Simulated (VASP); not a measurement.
# HfC (WC type) (P-6m2) in VASP: a series of runs

The runs below take HfC (WC type) through relaxation of shape and atoms at fixed volume, relaxation of cell and atoms, with PBE.

Program: VASP 6.6.1. These are calculated values, not measurements. Logs are shortened: lines on timing, memory, paths and dates and some standing lists are left out, and cuts for length are marked.

## 1. The cell of the first run

It takes space group P-6m2 (No. 187, hexagonal). Conventional cell: a = 3.004 Å, b = 3.004 Å, c = 2.705 Å, α = 90.00°, β = 90.00°, γ = 120.00°. Hf (site symmetry -6m2) has 6 C at 2.20 Å and 8 Hf at 2.71 to 3.00 Å within 3.1 Å. Within 3.1 Å of C (site symmetry -6m2) lie 6 Hf at 2.20 Å and 8 C at 2.71 to 3.00 Å.

## 2. Relaxation of shape and atoms at fixed volume, PBE

Contents of INCAR:

```
SYSTEM = HfC
ALGO = Normal
EDIFF = 1E-6
EDIFFG = -0.005
ENCUT = 600
GGA = PE
IBRION = 2
ISIF = 4
ISMEAR = -1
LASPH = .TRUE.
LCHARG = .FALSE.
LREAL = .FALSE.
LWAVE = .FALSE.
NELM = 80
NSW = 50
PREC = Accurate
SIGMA = 0.08
```

Contents of KPOINTS:

```
k-points
0
G
  14 14 13
  0 0 0
```

Contents of POSCAR:

```
HfC
1.0
    3.0035539386      0.0000000000      0.0000000000
   -1.5017769694      2.6011540125      0.0000000000
    0.0000000000      0.0000000000      2.7054732447
Hf C
1 1
Direct
    0.0000000000      0.0000000000      0.0000000000
    0.3333333333      0.6666666667      0.5000000000
```

Potentials or basis: VASP PAW PBE potentials, release 64 (Hf_pv, C).

The run is started by

```
> cat potpaw_PBE.64/Hf_pv/POTCAR potpaw_PBE.64/C/POTCAR > POTCAR
> mpirun -np 1 vasp_std > vasp.out
```

OUTCAR:

```text
SYSTEM = HfC
   EDIFF = 1E-6
   EDIFFG = -0.005
   ENCUT = 600
   GGA = PE
   IBRION = 2
   ISIF = 4
   ISMEAR = -1
   LASPH = .TRUE.
   LREAL = .FALSE.
   NELM = 80
   NSW = 50
   PREC = Accurate

 ion  position               nearest neighbor table
   1  0.000  0.000  0.000-   2 2.20   2 2.20   2 2.20   2 2.20   2 2.20   2 2.20
   2  0.333  0.667  0.500-   1 2.20   1 2.20   1 2.20   1 2.20   1 2.20   1 2.20

  LATTYP: Found a hexagonal cell.
 ALAT       =     3.0035539386
 C/A-ratio  =     0.9007573361

  Lattice vectors:

 A1 = (   3.0035539386,   0.0000000000,   0.0000000000)
 A2 = (  -1.5017769694,   2.6011540125,   0.0000000000)
 A3 = (   0.0000000000,   0.0000000000,   2.7054732447)

Analysis of symmetry for initial positions (statically):
=====================================================================
 Subroutine PRICEL returns:
 Original cell was already a primitive cell.

 Routine SETGRP: Setting up the symmetry group for a
 hexagonal supercell.

 Subroutine GETGRP returns: Found 12 space group operations
 (whereof 12 operations were pure point group operations)
 out of a pool of 24 trial point group operations.

The static configuration has the point symmetry D_3h.

Analysis of symmetry for dynamics (positions and initial velocities):
=====================================================================
 Subroutine PRICEL returns:
 Original cell was already a primitive cell.

 Routine SETGRP: Setting up the symmetry group for a
 hexagonal supercell.

 Subroutine GETGRP returns: Found 12 space group operations
 (whereof 12 operations were pure point group operations)
 out of a pool of 24 trial point group operations.

The dynamic configuration has the point symmetry D_3h.

 Subroutine INISYM returns: Found 12 space group operations
 (whereof 12 operations are pure point group operations),
 and found     1 'primitive' translations

----------------------------------------------------------------------------------------

                                     Primitive cell

  volume of cell :      21.1371

  direct lattice vectors                    reciprocal lattice vectors
     3.003553939  0.000000000  0.000000000     0.332938919  0.192222374  0.000000000
    -1.501776969  2.601154012  0.000000000     0.000000000  0.384444748  0.000000000
     0.000000000  0.000000000  2.705473245     0.000000000  0.000000000  0.369621101

  length of vectors
     3.003553939  3.003553939  2.705473245     0.384444748  0.384444748  0.369621101

  position of ions in fractional coordinates (direct lattice)
     0.000000000  0.000000000  0.000000000
     0.333333333  0.666666667  0.500000000

  ion indices of the primitive-cell ions
   primitive index   ion index
                 1           1
                 2           2

----------------------------------------------------------------------------------------

 KPOINTS: k-points

Automatic generation of k-mesh.
 Grid dimensions read from file:
 generate k-points for:   14   14   13

 Generating k-lattice:

  Cartesian coordinates                     Fractional coordinates (reciprocal lattice)
     0.023781351  0.013730170  0.000000000     0.071428571  0.000000000  0.000000000
     0.000000000  0.027460339  0.000000000     0.000000000  0.071428571  0.000000000
     0.000000000  0.000000000  0.028432392     0.000000000  0.000000000  0.076923077

  Length of vectors
     0.027460339  0.027460339  0.028432392

  Shift w.r.t. Gamma in fractional coordinates (k-lattice)
     0.000000000  0.000000000  0.000000000

 Subroutine IBZKPT returns following result:
 ===========================================

 Found    168 irreducible k-points:

 Following reciprocal coordinates:
            Coordinates               Weight
  0.000000  0.000000  0.000000      1.000000
  0.071429  0.000000  0.000000      6.000000
  0.142857  0.000000  0.000000      6.000000
  0.214286  0.000000  0.000000      6.000000
  0.285714  0.000000  0.000000      6.000000
  0.357143  0.000000  0.000000      6.000000
[... 16 lines left out ...]
  0.285714  0.285714  0.000000      6.000000
  0.357143  0.285714  0.000000      6.000000
 [... further k-points ...]
   k-points           NKPTS =    168   k-points in BZ     NKDIM =    168   number of bands    NBANDS=     11
   number of dos      NEDOS =    301   number of ions     NIONS =      2
   total plane-waves  NPLWV =  13824
   dimension x,y,z NGX =    24 NGY =   24 NGZ =   24
   dimension x,y,z NGXF=    48 NGYF=   48 NGZF=   48
   ions per type =               1   1
   NGX,Y,Z   is equivalent  to a cutoff of  13.28, 13.28, 14.75 a.u.
   NGXF,Y,Z  is equivalent  to a cutoff of  26.57, 26.57, 29.50 a.u.
 SYSTEM =  HfC
   PREC   = accura    normal or accurate (medium, high low for compatibility)
   ISTART =      0    job   : 0-new  1-cont  2-samecut
   ICHARG =      2    charge: 1-file 2-atom 10-const
   ISPIN  =      1    spin polarized calculation?
   LNONCOLLINEAR =      F non collinear calculations
   LSORBIT =      F    spin-orbit coupling
   LASPH  =      T    aspherical Exc in radial PAW
   ENCUT  =  600.0 eV  44.10 Ry    6.64 a.u.   6.00  6.00  5.40*2*pi/ulx,y,z
   NELM   =     80;   NELMIN=  2; NELMDL= -5     # of ELM steps
   EDIFF  = 0.1E-05   stopping-criterion for ELM
   LREAL  =      F    real-space projection
   EDIFFG = -.5E-02   stopping-criterion for IOM
   NSW    =     50    number of steps for IOM
   IBRION =      2    ionic relax: 0-MD 1-quasi-New 2-CG
   NFREE  =      1    steps in history (QN), initial steepest desc. (CG)
   ISIF   =      4    stress and relaxation
   ISYM   =      2    0-nonsym 1-usesym 2-fastsym
   POTIM  = 0.5000    time-step for ionic-motion
   TEBEG  =    0.0;   TEEND  =   0.0 temperature during run
   PSTRESS=    0.0 pullay stress
   NELECT =      14.0000    total number of electrons
   NUPDOWN=      -1.0000    fix difference up-down
   EMIN   =  10.00;   EMAX   =-10.00  energy-range for DOS
   EFERMI =   0.00;   METHOD = LEGACY
   ISMEAR =    -1;   SIGMA  =   0.08  broadening in eV -4-tet -1-fermi 0-gaus
   EFERMI_NEDOS =   21; number of points for ismear=-14 and -15
   IALGO  =     38    algorithm
   IMIX   =      4    mixing-type and parameters
     AMIX     =   0.40;   BMIX     =  1.00
     AMIX_MAG =   1.60;   BMIX_MAG =  1.00
  volume/ion in A,a.u.               =      10.57        71.32
  Fermi-wavevector in a.u.,A,eV,Ry     =   1.427039  2.696713 27.707463  2.036441
  Thomas-Fermi vector in A             =   2.547252
   LORBIT       =      0    0 simple, 1 ext, 2 COOP (PROOUT), +10 PAW based schemes
   GGA     = PE    functional components
   LHFCALC =     F    Hartree Fock is set to
   AEXX    =    0.0000 exact exchange contribution
   IVDW    =     0    specifies the selected vdW correction
   LEPSILON=     F    determine dielectric tensor
   LRPA    =     F    only Hartree local field effects (RPA)
 conjugate gradient relaxation of ions
 non-spin polarized calculation
  energy-cutoff  :      600.00
  volume of cell :       21.14
 maximum number of plane-waves:       724
 NGX is ok and might be reduce to    24

--------------------------------------- Ionic step        1  -------------------------------------------

 number of electron      13.9999998 magnetization

 Free energy of the ion-electron system (eV)
  ---------------------------------------------------
  ext. energy  EPLUGINS =         0.00000000
  ---------------------------------------------------
  free energy    TOTEN  =       -18.59571001 eV

  energy without entropy =      -18.58823782  energy(sigma->0) =      -18.59197392

------------------------ aborting loop because EDIFF is reached ----------------------------------------

  FORCE on cell =-STRESS in cart. coord.  units (eV):
  Direction    XX          YY          ZZ          XY          YZ          ZX
  --------------------------------------------------------------------------------------
  -------------------------------------------------------------------------------------
  Total        8.3161345      8.3161345     10.2564121     -0.0000000     -0.0000000      0.0000000
  in kB      630.3581009    630.3581009    777.4300029     -0.0000000     -0.0000000      0.0000000
  external PRESSURE =     679.3820682 kB  Pullay stress =       0.0000000 kB

 VOLUME and BASIS-vectors are now :
 -----------------------------------------------------------------------------
  energy-cutoff  :      600.00
  volume of cell :       21.14
      direct lattice vectors                 reciprocal lattice vectors
     3.003553939  0.000000000  0.000000000     0.332938919  0.192222374  0.000000000
    -1.501776969  2.601154012  0.000000000     0.000000000  0.384444748  0.000000000
     0.000000000  0.000000000  2.705473245     0.000000000  0.000000000  0.369621101
[... 37 lines left out ...]
 POSITION                                       TOTAL-FORCE (eV/Angst)
 -----------------------------------------------------------------------------------
      2.95741     -0.00000      0.00000         0.000000      0.000000      0.000000
     -0.00000      1.70746      1.39528        -0.000000     -0.000000     -0.000000
 -----------------------------------------------------------------------------------
    total drift:                                0.000000     -0.000000     -0.000000

  FREE ENERGIE OF THE ION-ELECTRON SYSTEM (eV)
  ---------------------------------------------------
  free  energy   TOTEN  =       -18.6041165462 eV

  energy  without entropy=      -18.5973096357  energy(sigma->0) =      -18.60071309

--------------------------------------- Ionic step        3  -------------------------------------------

 number of electron      13.9999999 magnetization

 Free energy of the ion-electron system (eV)
  ---------------------------------------------------
  ext. energy  EPLUGINS =         0.00000000
  ---------------------------------------------------
  free energy    TOTEN  =       -18.61353392 eV

  energy without entropy =      -18.60624544  energy(sigma->0) =      -18.60988968

 E-fermi :   7.2845     XC(G=0): -13.1101

 val. band max:        7.2566687042   @ k =   0.2143   0.1429   0.0000
 cond. band min:       7.2979617671   @ k =   0.3571   0.2143   0.4615
 fundamental gap:      0.0412930629
 Fermi energy:         7.2844776367

 k-point     1 :       0.0000    0.0000    0.0000
  band No.  band energies     occupation
      1     -21.5383      2.00000
      2     -21.5383      2.00000
      3     -21.1697      2.00000
      4      -5.6868      2.00000
      5       5.3868      2.00000
      6       5.3868      2.00000
      7       5.5032      2.00000
      8       9.1901      0.00000
      9      13.9661      0.00000
     10      15.0671      0.00000
     11      15.0671      0.00000

 k-point     2 :       0.0714    0.0000    0.0000
  band No.  band energies     occupation
      1     -21.6150      2.00000
      2     -21.5542      2.00000
      3     -21.1605      2.00000
      4      -5.5339      2.00000
      5       5.0487      2.00000
      6       5.5096      2.00000
      7       5.6715      2.00000
      8       8.9545      0.00000
      9      14.3571      0.00000
     10      15.0032      0.00000
     11      15.3153      0.00000
[... 295 lines left out ...]
 k-point    24 :       0.3571    0.2857    0.0000
  band No.  band energies     occupation
      1     -22.6237      2.00000
      2     -22.3781      2.00000
      3     -20.9577      2.00000
      4      -1.6193      2.00000
      5       2.6346      2.00000
      6       4.4709      2.00000
      7       6.2295      2.00000
      8      10.1291      0.00000
      9      11.7002      0.00000
     10      11.8454      0.00000
     11      13.9673      0.00000

 [... further k-points ...]

------------------------ aborting loop because EDIFF is reached ----------------------------------------

  FORCE on cell =-STRESS in cart. coord.  units (eV):
  Direction    XX          YY          ZZ          XY          YZ          ZX
  --------------------------------------------------------------------------------------
  -------------------------------------------------------------------------------------
  Total        8.7802190      8.7802190      8.7747603     -0.0000000     -0.0000000      0.0000000
  in kB      665.5354332    665.5354333    665.1216712     -0.0000000     -0.0000000      0.0000000
  external PRESSURE =     665.3975126 kB  Pullay stress =       0.0000000 kB

 VOLUME and BASIS-vectors are now :
 -----------------------------------------------------------------------------
  energy-cutoff  :      600.00
  volume of cell :       21.14
      direct lattice vectors                 reciprocal lattice vectors
     2.976431245 -0.000000000  0.000000000     0.335972820  0.193973998 -0.000000000
    -1.488215623  2.577665071  0.000000000     0.000000000  0.387947997  0.000000000
     0.000000000 -0.000000000  2.755005084    -0.000000000 -0.000000000  0.362975737

 POSITION                                       TOTAL-FORCE (eV/Angst)
 -----------------------------------------------------------------------------------
      0.00000     -0.00000      2.75501        -0.000000      0.000000      0.000000
     -0.00000      1.71844      1.37750         0.000000     -0.000000     -0.000000
 -----------------------------------------------------------------------------------
    total drift:                                0.000000     -0.000000     -0.000000

  FREE ENERGIE OF THE ION-ELECTRON SYSTEM (eV)
  ---------------------------------------------------
  free  energy   TOTEN  =       -18.6135339240 eV

  energy  without entropy=      -18.6062454381  energy(sigma->0) =      -18.60988968

 reached required accuracy - stopping structural energy minimisation
```

It took 46 s on 1 thread of Intel Xeon Platinum 8488C (Sapphire Rapids), shared host; peak memory 0.18 GiB.

What came out:

```
Free energy               : -18.6135 eV
Energy gained by relaxing : 8.9 meV/atom
Ionic steps               : 3
Pressure after relaxing   : 66.5 GPa
Band gap on the k mesh    : zero (bands 7 and 8 overlap by 0.58 eV)
```

Step by step:
```
step  energy change (eV)  largest force (eV/Å)  pressure (GPa)  volume (Å³)
   1              0.0000                0.0000           67.94        21.14
   2             -0.0084                0.0000           65.56        21.14
   3             -0.0178                0.0000           66.54        21.14
```

Final structure:
```yaml
crystal:
  lattice:
    - [2.97643, 0.00000, 0.00000]
    - [-1.48822, 2.57767, 0.00000]
    - [0.00000, 0.00000, 2.75501]
  atoms:
    - { symbol: Hf, position: [0.00000, 0.00000, 0.00000] }
    - { symbol: C, position: [0.33333, 0.66667, 0.50000] }
```

Caveat: spin-orbit coupling is left out, which moves the levels of the heavy elements.

(Continued in part 2 of 2.)

The gap in the log of VASP goes by the Fermi energy; the results here count the filled bands.